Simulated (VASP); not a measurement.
Set up this calculation in VASP 6.6.1, as the native input.

| Item | Value |
| --- | --- |
| Task | single point |
| Functional | r2SCAN |
| Potentials or basis | VASP PAW PBE potentials, release 64 (Mo_sv, S) |
| Cutoff | 440 eV |
| k mesh | 6 × 6 × 1 |
| Occupations | gaussian, width 0.01 eV |
| Spin | no spin polarisation |
| Dipole correction | yes |
| Further INCAR settings | ALGO = Normal; EDIFF = 1e-06; NBANDS = 35 |

System: MoS2, a slab with vacuum.

```
CELL_PARAMETERS angstrom
3.17241 0.00000 0.00000
-1.58620 2.74739 0.00000
0.00000 0.00000 43.38004
ATOMIC_POSITIONS crystal
Mo 0.33333 0.66667 0.25088
Mo 0.66667 0.33333 0.39457
S 0.66667 0.33333 0.28676
S 0.66667 0.33333 0.21503
S 0.33333 0.66667 0.43043
S 0.33333 0.66667 0.35870
```

These files were run (other wordings do the same):

POSCAR

```
MoS2
1.0
    3.1724071981      0.0000000000      0.0000000000
   -1.5862035991      2.7473852247      0.0000000000
    0.0000000000      0.0000000000     43.3800358432
Mo S
2 4
Direct
    0.3333333333      0.6666666667      0.2508844385
    0.6666666667      0.3333333333      0.3945737650
    0.6666666667      0.3333333333      0.2867569970
    0.6666666667      0.3333333333      0.2150308747
    0.3333333333      0.6666666667      0.4304273288
    0.3333333333      0.6666666667      0.3587012064
```

INCAR.step1

```
ALGO = Normal
DIPOL = 0.5 0.5 0.323
EDIFF = 1E-5
ENCUT = 440
GGA = PE
GGA_COMPAT = F
IDIPOL = 3
ISMEAR = 0
LASPH = T
LCHARG = F
LDIPOL = T
LREAL = F
LWAVE = T
NBANDS = 35
NELM = 120
NELMDL = -8
PREC = Accurate
SIGMA = 0.01
```

INCAR.step2

```
ALGO = Normal
DIPOL = 0.5 0.5 0.323
EDIFF = 1E-6
ENCUT = 440
GGA_COMPAT = F
IDIPOL = 3
ISIF = 2
ISMEAR = 0
ISTART = 1
LASPH = T
LCHARG = T
LDIPOL = T
LELF = T
LMIXTAU = T
LREAL = F
LVACPOTAV = T
LVHAR = T
LWAVE = F
METAGGA = R2SCAN
NBANDS = 35
NELM = 120
PREC = Accurate
SIGMA = 0.01
```

KPOINTS

```
k-points
0
Gamma
  6 6 1
```

Potentials or basis: VASP PAW PBE potentials, release 64 (Mo_sv, S).

The run is started by

```sh
$ cat potpaw_PBE.64/Mo_sv/POTCAR potpaw_PBE.64/S/POTCAR > POTCAR
$ cp INCAR.step1 INCAR
$ mpirun -np 1 vasp_std > vasp.out
$ cp INCAR.step2 INCAR
$ mpirun -np 1 vasp_std > vasp.out
```

It gave:

```
Largest force                          : 0.042 eV/Å
Band gap on the k mesh                 : 1.33 eV (least direct gap 1.78 eV)
Ionisation potential of the upper face : 5.67 eV
```

Caveat: the PAW data sets were made with another functional, which shifts forces and pressure a little.

It took 20 min on 1 thread of AMD EPYC 7R13 (shared host), peak memory 0.45 GiB.
